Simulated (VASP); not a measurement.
# Al2O3 (R-3c) in VASP: single point with LDA

Aim: the single point of Al2O3 with LDA.

Program: VASP 6.6.1. These are calculated values, not measurements. Logs are shortened: lines on timing, memory, paths and dates and some standing lists are left out, and cuts for length are marked.

**1. The cell of the first run**

It takes space group R-3c (No. 167, trigonal). Conventional cell: a = 4.729 Å, b = 4.729 Å, c = 12.890 Å, α = 90.00°, β = 90.00°, γ = 120.00°. Within 2.4 Å of Al (site symmetry 3) lie 6 O at 1.84 to 1.95 Å. Within 2.4 Å of O (site symmetry 2) lie 4 Al at 1.84 to 1.95 Å.

**2. Single point, LDA**

INCAR reads:

```
ALGO = Normal ; EDIFF = 1E-6
ENCUT = 600 ; GGA_COMPAT = F
ISIF = 2 ; ISMEAR = 0
LASPH = T ; LCHARG = F
LREAL = F ; LWAVE = F
NBANDS = 35 ; NELM = 120
PREC = Accurate ; SIGMA = 0.02
```

KPOINTS reads:

```
k-points
0
Gamma
  6 6 6
```

POSCAR reads:

```
Al2O3
1.0
    2.3643499344      1.3650580546      4.2967119946
   -2.3643499344      1.3650580546      4.2967119946
    0.0000000000     -2.7301161587      4.2967119789
Al O
4 6
Direct
    0.3519805817      0.3519805817      0.3519805817
    0.1480194183      0.1480194183      0.1480194183
    0.6480194183      0.6480194183      0.6480194183
    0.8519805817      0.8519805817      0.8519805817
    0.5558300281      0.9441699719      0.2500000000
    0.2500000000      0.5558300281      0.9441699719
    0.9441699719      0.2500000000      0.5558300281
    0.4441699719      0.0558300281      0.7500000000
    0.7500000000      0.4441699719      0.0558300281
    0.0558300281      0.7500000000      0.4441699719
```

Potentials or basis: VASP PAW LDA potentials, release 64 (Al, O).

Command:

```console
$ cat potpaw_LDA.64/Al/POTCAR potpaw_LDA.64/O/POTCAR > POTCAR
$ mpirun -np 1 vasp_std > vasp.out
```

OUTCAR:

```text
EDIFF = 1E-6
   ENCUT = 600
   ISIF = 2
   ISMEAR = 0
   LASPH = T
   LREAL = F
   NELM = 120
   PREC = Accurate

 ion  position               nearest neighbor table
   1  0.352  0.352  0.352-  10 1.84   9 1.84   8 1.84   5 1.95   7 1.95   6 1.95   2 2.63   3 2.77
                             3 2.77   3 2.77   2 3.20   2 3.20   2 3.20
   2  0.148  0.148  0.148-   9 1.84  10 1.84   8 1.84   5 1.95   6 1.95   7 1.95   1 2.63   4 2.77
                             4 2.77   4 2.77   1 3.20   1 3.20   1 3.20
   3  0.648  0.648  0.648-   7 1.84   6 1.84   5 1.84   8 1.95  10 1.95   9 1.95   4 2.63   1 2.77
                             1 2.77   1 2.77   4 3.20   4 3.20   4 3.20
   4  0.852  0.852  0.852-   6 1.84   7 1.84   5 1.84   8 1.95   9 1.95  10 1.95   3 2.63   2 2.77
                             2 2.77   2 2.77   3 3.20   3 3.20   3 3.20
   5  0.556  0.944  0.250-   3 1.84   4 1.84   1 1.95   2 1.95
   6  0.250  0.556  0.944-   4 1.84   3 1.84   2 1.95   1 1.95
   7  0.944  0.250  0.556-   3 1.84   4 1.84   1 1.95   2 1.95
   8  0.444  0.056  0.750-   1 1.84   2 1.84   3 1.95   4 1.95
   9  0.750  0.444  0.056-   2 1.84   1 1.84   4 1.95   3 1.95
  10  0.056  0.750  0.444-   1 1.84   2 1.84   3 1.95   4 1.95

  LATTYP: Found a trigonal (rhomboedric) cell.
 ALAT       =     5.0907040838
 COS(alpha) =     0.5685824590

  Lattice vectors:

 A1 = (   2.3643499344,   1.3650580546,   4.2967119946)
 A2 = (  -2.3643499344,   1.3650580546,   4.2967119946)
 A3 = (   0.0000000000,  -2.7301161587,   4.2967119789)

Analysis of symmetry for initial positions (statically):
=====================================================================
 Subroutine PRICEL returns:
 Original cell was already a primitive cell.

 Routine SETGRP: Setting up the symmetry group for a
 trigonal (rhombohedral) supercell.

 Subroutine GETGRP returns: Found 12 space group operations
 (whereof  6 operations were pure point group operations)
 out of a pool of 12 trial point group operations.

The static configuration has the point symmetry S_6 .
 The point group associated with its full space group is D_3d.

Analysis of symmetry for dynamics (positions and initial velocities):
=====================================================================
 Subroutine PRICEL returns:
 Original cell was already a primitive cell.

 Routine SETGRP: Setting up the symmetry group for a
 trigonal (rhombohedral) supercell.

 Subroutine GETGRP returns: Found 12 space group operations
 (whereof  6 operations were pure point group operations)
 out of a pool of 12 trial point group operations.

[... 129 lines left out ...]
   NUPDOWN=      -1.0000    fix difference up-down
   EMIN   =  10.00;   EMAX   =-10.00  energy-range for DOS
   EFERMI =   0.00;   METHOD = LEGACY
   ISMEAR =     0;   SIGMA  =   0.02  broadening in eV -4-tet -1-fermi 0-gaus
   EFERMI_NEDOS =   21; number of points for ismear=-14 and -15
   IALGO  =     38    algorithm
   IMIX   =      4    mixing-type and parameters
     AMIX     =   0.40;   BMIX     =  1.00
     AMIX_MAG =   1.60;   BMIX_MAG =  1.00
  volume/ion in A,a.u.               =       8.32        56.15
  Fermi-wavevector in a.u.,A,eV,Ry     =   1.362820  2.575356 25.269801  1.857278
  Thomas-Fermi vector in A             =   2.489276
   LORBIT       =      0    0 simple, 1 ext, 2 COOP (PROOUT), +10 PAW based schemes
   GGA     = CA    functional components
   LHFCALC =     F    Hartree Fock is set to
   AEXX    =    0.0000 exact exchange contribution
   IVDW    =     0    specifies the selected vdW correction
   LEPSILON=     F    determine dielectric tensor
   LRPA    =     F    only Hartree local field effects (RPA)
 non-spin polarized calculation
 Gauss-broadening in eV      SIGMA  =   0.02
  energy-cutoff  :      600.00
  volume of cell :       83.21
 maximum number of plane-waves:      2799
 NGX is ok and might be reduce to    42

 number of electron      48.0000003 magnetization

 Free energy of the ion-electron system (eV)
  ---------------------------------------------------
  ext. energy  EPLUGINS =         0.00000000
  ---------------------------------------------------
  free energy    TOTEN  =       -83.12602524 eV

  energy without entropy =      -83.12602524  energy(sigma->0) =      -83.12602524

 E-fermi :   6.1524     XC(G=0): -12.2701

 val. band max:        6.0676548568   @ k =   0.0000   0.0000   0.0000
 cond. band min:      12.5143289287   @ k =   0.0000   0.0000   0.0000
 fundamental gap:      6.4466740719
 Fermi energy:         6.1524424129

 k-point     1 :       0.0000    0.0000    0.0000
  band No.  band energies     occupation
      1     -13.1223      2.00000
      2     -10.6032      2.00000
      3     -10.2967      2.00000
      4     -10.2967      2.00000
      5      -9.9540      2.00000
      6      -9.9540      2.00000
[... 901 lines left out ...]
     34      19.3875      0.00000
     35      19.5830      0.00000

 [... further k-points ...]

------------------------ aborting loop because EDIFF is reached ----------------------------------------

  FORCE on cell =-STRESS in cart. coord.  units (eV):
  Direction    XX          YY          ZZ          XY          YZ          ZX
  --------------------------------------------------------------------------------------
  -------------------------------------------------------------------------------------
  Total        0.2999787      0.2999787      0.2045349      0.0000000      0.0000000      0.0000000
  in kB        5.7763127      5.7763127      3.9384714      0.0000000      0.0000000      0.0000000
  external PRESSURE =       5.1636989 kB  Pullay stress =       0.0000000 kB

 VOLUME and BASIS-vectors are now :
 -----------------------------------------------------------------------------
  energy-cutoff  :      600.00
  volume of cell :       83.21
      direct lattice vectors                 reciprocal lattice vectors
     2.364349934  1.365058055  4.296711995     0.211474618  0.122094928  0.077578701
    -2.364349934  1.365058055  4.296711995    -0.211474618  0.122094928  0.077578701
     0.000000000 -2.730116159  4.296711979     0.000000000 -0.244189856  0.077578700

 POSITION                                       TOTAL-FORCE (eV/Angst)
 -----------------------------------------------------------------------------------
      0.00000     -0.00000      4.53708        -0.000000      0.000000     -0.001374
      0.00000     -0.00000      1.90799        -0.000000     -0.000000      0.001374
      0.00000     -0.00000      8.35306        -0.000000     -0.000000      0.001374
      0.00000     -0.00000     10.98215        -0.000000      0.000000     -0.001374
     -0.91817      1.36506      7.51925        -0.005329      0.000000      0.000000
     -0.72309     -1.47769      7.51925         0.002664     -0.004615     -0.000000
      1.64126      0.11263      7.51925         0.002664      0.004615      0.000000
      0.91817     -1.36506      5.37089         0.005329      0.000000      0.000000
      0.72309      1.47769      5.37089        -0.002664      0.004615      0.000000
     -1.64126     -0.11263      5.37089        -0.002664     -0.004615     -0.000000
 -----------------------------------------------------------------------------------
    total drift:                                0.000000     -0.000000      0.000000

  FREE ENERGIE OF THE ION-ELECTRON SYSTEM (eV)
  ---------------------------------------------------
  free  energy   TOTEN  =       -83.1260252351 eV

  energy  without entropy=      -83.1260252351  energy(sigma->0) =      -83.12602524
```

OSZICAR:

```text
N       E                     dE             d eps       ncg     rms          rms(c)
DAV:   1     0.237256820068E+03    0.23726E+03   -0.27770E+04  2240   0.147E+03
DAV:   2    -0.782474873641E+02   -0.31550E+03   -0.30454E+03  2843   0.303E+02
DAV:   3    -0.914994931752E+02   -0.13252E+02   -0.13206E+02  2909   0.623E+01
DAV:   4    -0.915967784052E+02   -0.97285E-01   -0.97228E-01  2816   0.614E+00
DAV:   5    -0.915976635697E+02   -0.88516E-03   -0.88496E-03  2820   0.584E-01    0.177E+01
DAV:   6    -0.833206168352E+02    0.82770E+01   -0.28608E+01  2727   0.284E+01    0.634E+00
DAV:   7    -0.832135774961E+02    0.10704E+00   -0.89225E-01  2693   0.461E+00    0.322E+00
DAV:   8    -0.831331812635E+02    0.80396E-01   -0.80470E-02  2799   0.209E+00    0.743E-01
DAV:   9    -0.831259807443E+02    0.72005E-02   -0.13690E-02  2920   0.612E-01    0.269E-01
DAV:  10    -0.831260438315E+02   -0.63087E-04   -0.50678E-04  2644   0.136E-01    0.662E-02
DAV:  11    -0.831260250658E+02    0.18766E-04   -0.12861E-04  2760   0.661E-02    0.262E-02
DAV:  12    -0.831260252351E+02   -0.16935E-06   -0.37803E-06  2713   0.131E-02
   1 F= -.83126025E+02 E0= -.83126025E+02  d E =-.817937E-12
```

Run time: 2.6 min. Hardware: 1 thread of Intel Xeon 8481C, shared host; peak memory 0.25 GiB.

Results:

```yaml
Free_energy: -83.1260 eV
Pressure: 0.5 GPa
Largest_force: 0.005 eV/Å
Band_gap_on_the_k_mesh: 6.45 eV
```

Forces in eV/Å, atoms in the order of the input:
```
Al   0.000  0.000 -0.001
Al   0.000  0.000  0.001
Al   0.000  0.000  0.001
Al   0.000  0.000 -0.001
O   -0.005  0.000  0.000
O    0.003 -0.005  0.000
O    0.003  0.005  0.000
O    0.005  0.000  0.000
O   -0.003  0.005  0.000
O   -0.003 -0.005  0.000
```

Stress tensor (GPa, compression positive):
```
0.58 0.00 0.00
0.00 0.58 0.00
0.00 0.00 0.39
```

Levels at points of the mesh, in eV from the valence-band top:
| k point | band 22 | band 23 | band 24 | band 25 | band 26 | band 27 |
| --- | --- | --- | --- | --- | --- | --- |
| (0.00, 0.00, 0.00) | -0.04 | -0.04 | 0.00 | 6.45 | 9.10 | 10.80 |
| (0.50, 0.00, 0.00) | -0.94 | -0.29 | -0.29 | 9.48 | 9.48 | 9.76 |
| (0.50, 0.50, 0.00) | -0.95 | -0.78 | -0.26 | 9.46 | 9.86 | 9.98 |
| (0.50, 0.50, 0.50) | -0.39 | -0.39 | -0.39 | 8.77 | 8.77 | 11.02 |

A k mesh can miss the band edges.
